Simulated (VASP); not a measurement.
# NbH2 (R-3m) in VASP: a series of runs

NbH2 is run at these levels: PBEsol; tasks: single point.

Everything below comes from runs of VASP 6.6.1. Logs are shortened: lines on timing, memory, paths and dates and some standing lists are left out, and cuts for length are marked.

### Step 1. The cell of the first run

It takes space group R-3m (No. 166, trigonal). The conventional cell has a = 3.394 Å, b = 3.394 Å, c = 6.930 Å, α = 90.00°, β = 90.00°, γ = 120.00°. Within 2.3 Å of Nb (site symmetry -3m) lie 8 H at 1.73 to 2.04 Å. Within 2.3 Å of H (site symmetry 3m) lie 4 Nb at 1.73 to 2.04 Å and 6 H at 2.27 Å.

### Step 2. Single point, PBEsol (7.68 Å³/atom)

The input, INCAR:

```
SYSTEM = NbH2
PREC = Accurate ; ENCUT = 520
EDIFF = 1E-6 ; ISMEAR = 0
SIGMA = 0.15 ; LREAL = .FALSE.
LASPH = .TRUE. ; NELM = 100
ALGO = Fast ; ISIF = 2
LWAVE = .FALSE. ; LCHARG = .FALSE.
GGA = PS ; NBANDS = 14
```

The input, KPOINTS:

```
regular mesh
0
G
  16 16 16
  0 0 0
```

The input, POSCAR:

```
NbH2
1.0
   -0.2662415493      2.1337724167      2.1337724167
    2.1337724167     -0.2662415493      2.1337724167
    2.1337724167      2.1337724167     -0.2662415493
Nb H
1 2
Direct
    0.0000000000      0.0000000000      0.0000000000
    0.2500000000      0.2500000000      0.2500000000
    0.7500000000      0.7500000000      0.7500000000
```

Potentials or basis: VASP PAW PBE potentials, release 64 (Nb_sv, H).

Run with:

```
cat potpaw_PBE.64/Nb_sv/POTCAR potpaw_PBE.64/H/POTCAR > POTCAR
mpirun -np 1 vasp_std > vasp.out
```

OUTCAR:

```text
SYSTEM = NbH2
   PREC = Accurate
   ENCUT = 520
   EDIFF = 1E-6
   ISMEAR = 0
   LREAL = .FALSE.
   LASPH = .TRUE.
   NELM = 100
   ISIF = 2
   GGA = PS

 ion  position               nearest neighbor table
   1  0.000  0.000  0.000-   2 1.73   3 1.73
   2  0.250  0.250  0.250-   1 1.73
   3  0.750  0.750  0.750-   1 1.73

  LATTYP: Found a trigonal (rhomboedric) cell.
 ALAT       =     3.0293322722
 COS(alpha) =     0.3723266135

  Lattice vectors:

 A1 = (  -0.2662415493,   2.1337724167,   2.1337724167)
 A2 = (   2.1337724167,  -0.2662415493,   2.1337724167)
 A3 = (   2.1337724167,   2.1337724167,  -0.2662415493)

Analysis of symmetry for initial positions (statically):
=====================================================================
 Subroutine PRICEL returns:
 Original cell was already a primitive cell.

 Routine SETGRP: Setting up the symmetry group for a
 trigonal (rhombohedral) supercell.

 Subroutine GETGRP returns: Found 12 space group operations
 (whereof 12 operations were pure point group operations)
 out of a pool of 12 trial point group operations.

The static configuration has the point symmetry D_3d.

Analysis of symmetry for dynamics (positions and initial velocities):
=====================================================================
 Subroutine PRICEL returns:
 Original cell was already a primitive cell.

 Routine SETGRP: Setting up the symmetry group for a
 trigonal (rhombohedral) supercell.

 Subroutine GETGRP returns: Found 12 space group operations
 (whereof 12 operations were pure point group operations)
 out of a pool of 12 trial point group operations.

The dynamic configuration has the point symmetry D_3d.

 Subroutine INISYM returns: Found 12 space group operations
 (whereof 12 operations are pure point group operations),
 and found     1 'primitive' translations

----------------------------------------------------------------------------------------

                                     Primitive cell

  volume of cell :      23.0478

  direct lattice vectors                    reciprocal lattice vectors
    -0.266241549  2.133772417  2.133772417    -0.194469971  0.222194271  0.222194271
     2.133772417 -0.266241549  2.133772417     0.222194271 -0.194469971  0.222194271
     2.133772417  2.133772417 -0.266241549     0.222194271  0.222194271 -0.194469971

  length of vectors
     3.029332272  3.029332272  3.029332272     0.369539115  0.369539115  0.369539115

  position of ions in fractional coordinates (direct lattice)
     0.000000000  0.000000000  0.000000000
     0.250000000  0.250000000  0.250000000
     0.750000000  0.750000000  0.750000000

  ion indices of the primitive-cell ions
   primitive index   ion index
                 1           1
                 2           2
                 3           3

----------------------------------------------------------------------------------------

 KPOINTS: regular mesh

Automatic generation of k-mesh.
 Grid dimensions read from file:
 generate k-points for:   16   16   16

 Generating k-lattice:

  Cartesian coordinates                     Fractional coordinates (reciprocal lattice)
    -0.012154373  0.013887142  0.013887142     0.062500000  0.000000000  0.000000000
     0.013887142 -0.012154373  0.013887142     0.000000000  0.062500000  0.000000000
     0.013887142  0.013887142 -0.012154373     0.000000000  0.000000000  0.062500000

  Length of vectors
     0.023096195  0.023096195  0.023096195

  Shift w.r.t. Gamma in fractional coordinates (k-lattice)
     0.000000000  0.000000000  0.000000000

 Subroutine IBZKPT returns following result:
 ===========================================

 Found    417 irreducible k-points:

 Following reciprocal coordinates:
            Coordinates               Weight
  0.000000  0.000000  0.000000      1.000000
  0.062500  0.000000  0.000000      6.000000
  0.125000  0.000000  0.000000      6.000000
  0.187500 -0.000000 -0.000000      6.000000
  0.250000  0.000000  0.000000      6.000000
  0.312500  0.000000  0.000000      6.000000
[... 16 lines left out ...]
 -0.125000  0.062500  0.000000     12.000000
 -0.062500  0.062500  0.000000      6.000000
 [... further k-points ...]
   k-points           NKPTS =    417   k-points in BZ     NKDIM =    417   number of bands    NBANDS=     14
   number of dos      NEDOS =    301   number of ions     NIONS =      3
   total plane-waves  NPLWV =  13824
   dimension x,y,z NGX =    24 NGY =   24 NGZ =   24
   dimension x,y,z NGXF=    48 NGYF=   48 NGZF=   48
   ions per type =               1   2
   NGX,Y,Z   is equivalent  to a cutoff of  13.17, 13.17, 13.17 a.u.
   NGXF,Y,Z  is equivalent  to a cutoff of  26.34, 26.34, 26.34 a.u.
 SYSTEM =  NbH2
   PREC   = accura    normal or accurate (medium, high low for compatibility)
   ISTART =      0    job   : 0-new  1-cont  2-samecut
   ICHARG =      2    charge: 1-file 2-atom 10-const
   ISPIN  =      1    spin polarized calculation?
   LNONCOLLINEAR =      F non collinear calculations
   LSORBIT =      F    spin-orbit coupling
   LASPH  =      T    aspherical Exc in radial PAW
   ENCUT  =  520.0 eV  38.22 Ry    6.18 a.u.   5.63  5.63  5.63*2*pi/ulx,y,z
   NELM   =    100;   NELMIN=  2; NELMDL= -5     # of ELM steps
   EDIFF  = 0.1E-05   stopping-criterion for ELM
   LREAL  =      F    real-space projection
   EDIFFG = 0.1E-04   stopping-criterion for IOM
   NSW    =      0    number of steps for IOM
   IBRION =     -1    ionic relax: 0-MD 1-quasi-New 2-CG
   NFREE  =      0    steps in history (QN), initial steepest desc. (CG)
   ISIF   =      2    stress and relaxation
   ISYM   =      2    0-nonsym 1-usesym 2-fastsym
   POTIM  = 0.5000    time-step for ionic-motion
   TEBEG  =    0.0;   TEEND  =   0.0 temperature during run
   PSTRESS=    0.0 pullay stress
   NELECT =      15.0000    total number of electrons
   NUPDOWN=      -1.0000    fix difference up-down
   EMIN   =  10.00;   EMAX   =-10.00  energy-range for DOS
   EFERMI =   0.00;   METHOD = LEGACY
   ISMEAR =     0;   SIGMA  =   0.15  broadening in eV -4-tet -1-fermi 0-gaus
   EFERMI_NEDOS =   21; number of points for ismear=-14 and -15
   IALGO  =     68    algorithm
   IMIX   =      4    mixing-type and parameters
     AMIX     =   0.40;   BMIX     =  1.00
     AMIX_MAG =   1.60;   BMIX_MAG =  1.00
  volume/ion in A,a.u.               =       7.68        51.84
  Fermi-wavevector in a.u.,A,eV,Ry     =   1.418716  2.680985 27.385210  2.012756
  Thomas-Fermi vector in A             =   2.539813
   LORBIT       =      0    0 simple, 1 ext, 2 COOP (PROOUT), +10 PAW based schemes
   GGA     = PS    functional components
   LHFCALC =     F    Hartree Fock is set to
   AEXX    =    0.0000 exact exchange contribution
   IVDW    =     0    specifies the selected vdW correction
   LEPSILON=     F    determine dielectric tensor
   LRPA    =     F    only Hartree local field effects (RPA)
 non-spin polarized calculation
 RMM-DIIS sequential band-by-band and
 Gauss-broadening in eV      SIGMA  =   0.15
  energy-cutoff  :      520.00
  volume of cell :       23.05
 maximum number of plane-waves:       639
   NGX = 11   NGY = 11   NGZ = 11

 number of electron      15.0000001 magnetization

 Free energy of the ion-electron system (eV)
  ---------------------------------------------------
  ext. energy  EPLUGINS =         0.00000000
  ---------------------------------------------------
  free energy    TOTEN  =       -17.99089126 eV

  energy without entropy =      -17.97688679  energy(sigma->0) =      -17.98388903

 E-fermi :  10.2327     XC(G=0): -12.2819

 val. band max:       10.2324068364   @ k =   0.2500   0.1875   0.1250
 cond. band min:      10.2327092416   @ k =  -0.3125   0.4375   0.2500
 fundamental gap:      0.0003024052
 Fermi energy:        10.2326763487

 k-point     1 :       0.0000    0.0000    0.0000
  band No.  band energies     occupation
      1     -45.1036      2.00000
      2     -20.9064      2.00000
      3     -20.9064      2.00000
      4     -20.7564      2.00000
      5      -0.5860      2.00000
      6       7.9273      2.00000
      7       7.9273      2.00000
      8       9.1620      2.00000
      9      10.0884      1.82611
     10      11.8285      0.00000
     11      11.8285      0.00000
     12      22.8445      0.00000
     13      22.8445      0.00000
     14      23.4317      0.00000

 k-point     2 :       0.0625    0.0000    0.0000
  band No.  band energies     occupation
      1     -45.1001      2.00000
      2     -20.9297      2.00000
      3     -20.9070      2.00000
      4     -20.7675      2.00000
      5      -0.4856      2.00000
      6       7.4002      2.00000
      7       7.9575      2.00000
      8       9.4336      2.00000
      9      10.4533      0.03754
     10      11.7682      0.00000
     11      11.8822      0.00000
     12      21.9278      0.00000
     13      23.0875      0.00000
     14      24.1629      0.00000

 k-point     3 :       0.1250    0.0000    0.0000
  band No.  band energies     occupation
      1     -45.0902      2.00000
      2     -21.0061      2.00000
      3     -20.9086      2.00000
      4     -20.7879      2.00000
      5      -0.1986      2.00000
      6       6.5675      2.00000
      7       8.0357      2.00000
      8       9.7547      1.99999
      9      11.0676      0.00000
     10      11.6252      0.00000
     11      12.2559      0.00000
     12      20.8185      0.00000
     13      23.7834      0.00000
     14      24.5672      0.00000

 k-point     4 :       0.1875   -0.0000   -0.0000
  band No.  band energies     occupation
      1     -45.0754      2.00000
      2     -21.1318      2.00000
      3     -20.9110      2.00000
      4     -20.8046      2.00000
      5       0.2330      2.00000
      6       5.8218      2.00000
      7       8.1265      2.00000
      8      10.0764      1.85928
      9      11.3138      0.00000
     10      11.4908      0.00000
     11      13.1734      0.00000
     12      19.8268      0.00000
     13      23.9170      0.00000
     14      24.8520      0.00000

 k-point     5 :       0.2500    0.0000    0.0000
  band No.  band energies     occupation
      1     -45.0579      2.00000
      2     -21.2835      2.00000
      3     -20.9138      2.00000
      4     -20.8173      2.00000
      5       0.7346      2.00000
      6       5.2611      2.00000
      7       8.1832      2.00000
      8      10.3174      0.42437
      9      11.4599      0.00000
     10      11.5289      0.00000
     11      14.1720      0.00000
[... 276 lines left out ...]
 k-point    22 :      -0.1875    0.0625    0.0000
  band No.  band energies     occupation
      1     -45.0696      2.00000
      2     -21.1572      2.00000
      3     -20.9344      2.00000
      4     -20.8190      2.00000
      5       0.4307      2.00000
      6       5.5690      2.00000
      7       8.1903      2.00000
      8      10.2335      0.99370
      9      11.0893      0.00000
     10      11.8214      0.00000
     11      13.5110      0.00000
     12      19.7305      0.00000
     13      23.1513      0.00000
     14      24.6545      0.00000

 k-point    23 :      -0.1250    0.0625    0.0000
  band No.  band energies     occupation
      1     -45.0849      2.00000
      2     -21.0334      2.00000
      3     -20.9273      2.00000
      4     -20.8002      2.00000
      5      -0.0194      2.00000
      6       6.1719      2.00000
      7       8.1161      2.00000
      8      10.1365      1.63524
      9      10.8877      0.00000
     10      11.8229      0.00000
     11      12.5012      0.00000
     12      20.5628      0.00000
     13      23.7216      0.00000
     14      24.5475      0.00000

 k-point    24 :      -0.0625    0.0625    0.0000
  band No.  band energies     occupation
      1     -45.0956      2.00000
      2     -20.9572      2.00000
      3     -20.9171      2.00000
      4     -20.7781      2.00000
      5      -0.3416      2.00000
      6       6.8455      2.00000
      7       8.0232      2.00000
      8      10.1354      1.64091
      9      10.3314      0.35185
     10      11.8484      0.00000
     11      11.9444      0.00000
     12      21.3578      0.00000
     13      23.1868      0.00000
     14      24.9472      0.00000

 [... further k-points ...]
[... 5 lines left out ...]
  --------------------------------------------------------------------------------------
  -------------------------------------------------------------------------------------
  Total        1.1522030      1.1522030      1.1522030      2.9250555      2.9250555      2.9250555
  in kB       80.0959543     80.0959543     80.0959543    203.3366578    203.3366578    203.3366578
  external PRESSURE =      80.0959543 kB  Pullay stress =       0.0000000 kB

 VOLUME and BASIS-vectors are now :
 -----------------------------------------------------------------------------
  energy-cutoff  :      520.00
  volume of cell :       23.05
      direct lattice vectors                 reciprocal lattice vectors
    -0.266241549  2.133772417  2.133772417    -0.194469971  0.222194271  0.222194271
     2.133772417 -0.266241549  2.133772417     0.222194271 -0.194469971  0.222194271
     2.133772417  2.133772417 -0.266241549     0.222194271  0.222194271 -0.194469971

 POSITION                                       TOTAL-FORCE (eV/Angst)
 -----------------------------------------------------------------------------------
      0.00000      0.00000      0.00000         0.000000      0.000000     -0.000000
      1.00033      1.00033      1.00033         1.068113      1.068113      1.068113
      3.00098      3.00098      3.00098        -1.068113     -1.068113     -1.068113
 -----------------------------------------------------------------------------------
    total drift:                               -0.000000     -0.000000     -0.000000

  FREE ENERGIE OF THE ION-ELECTRON SYSTEM (eV)
  ---------------------------------------------------
  free  energy   TOTEN  =       -17.9908912563 eV

  energy  without entropy=      -17.9768867940  energy(sigma->0) =      -17.98388903
```

Run time: 4.9 min. Hardware: 1 thread of Oxide Virtual Turin-like, shared host; peak memory 0.21 GiB.

What came out:

```yaml
Free_energy: -17.9909 eV
Pressure: 8.0 GPa
Largest_force: 1.850 eV/Å
Band_gap_on_the_k_mesh: zero (an odd number of electrons rules out a gap without spin polarisation)
```

Forces in eV/Å, atoms in the order of the input:
```
Nb   0.000  0.000  0.000
H    1.068  1.068  1.068
H   -1.068 -1.068 -1.068
```

Stress tensor (GPa, compression positive):
```
 8.01 20.33 20.33
20.33  8.01 20.33
20.33 20.33  8.01
```

Caveat: the cell stands under pressure; the PAW data sets were made with another functional, which shifts forces and pressure a little; an odd number of electrons without spin polarisation forces a metal; a magnetic or distorted state may lie lower.

### Step 3. Single point, PBEsol (7.68 Å³/atom)

The input, INCAR:

```
PREC = Accurate
ENCUT = 520
EDIFF = 1E-7
ISMEAR = 0
SIGMA = 0.15
LREAL = F
LASPH = T
NELM = 80
ALGO = Fast
ISIF = 2
LWAVE = F
LCHARG = T
GGA = PS
LELF = T
LVHAR = T
NBANDS = 14
```

The input, KPOINTS:

```
regular mesh
0
Gamma
  16 16 16
```

The input, POSCAR:

```
NbH2
1.0
    0.2828721099      2.4086645188      2.4086645188
    2.4086645188      0.2828721099      2.4086645188
    2.4086645188      2.4086645188      0.2828721099
Nb H
1 2
Direct
    0.0000000000      0.0000000000      0.0000000000
    0.2500000000      0.2500000000      0.2500000000
    0.7500000000      0.7500000000      0.7500000000
```

Potentials or basis: VASP PAW PBE potentials, release 64 (Nb_sv, H).

Run with:

```
cat potpaw_PBE.64/Nb_sv/POTCAR potpaw_PBE.64/H/POTCAR > POTCAR
mpirun -np 1 vasp_std > vasp.out
```

Run time: 7.8 min. Hardware: 1 thread of Oxide Virtual Turin-like, shared host; peak memory 0.23 GiB.

The run converged. Its results:

```yaml
Free_energy: -18.1086 eV
Pressure: 7.6 GPa
Largest_force: 0.725 eV/Å
Band_gap_on_the_k_mesh: zero (an odd number of electrons rules out a gap without spin polarisation)
```

Forces on the atoms (eV/Å):
```
Nb   0.000  0.000  0.000
H   -0.419 -0.419 -0.419
H    0.419  0.419  0.419
```

Stress tensor (GPa, compression positive):
```
  7.57 -13.22 -13.22
-13.22   7.57 -13.22
-13.22 -13.22   7.57
```

Levels at points of the mesh, in eV from the Fermi level:
| k point | band 5 | band 6 | band 7 | band 8 | band 9 | band 10 |
| --- | --- | --- | --- | --- | --- | --- |
| (0.00, 0.00, 0.00) | -10.81 | -2.72 | -1.23 | -0.96 | -0.96 | 1.62 |
| (0.50, 0.00, 0.00) | -8.63 | -4.40 | -2.34 | -0.33 | 1.54 | 3.75 |
| (0.50, 0.50, 0.00) | -7.85 | -4.82 | -4.52 | 2.20 | 2.66 | 3.83 |
| (0.50, 0.50, 0.50) | -8.51 | -5.93 | -0.97 | -0.97 | 2.51 | 2.51 |

Caveat: the cell stands under pressure; the PAW data sets were made with another functional, which shifts forces and pressure a little; an odd number of electrons without spin polarisation forces a metal; a magnetic or distorted state may lie lower.
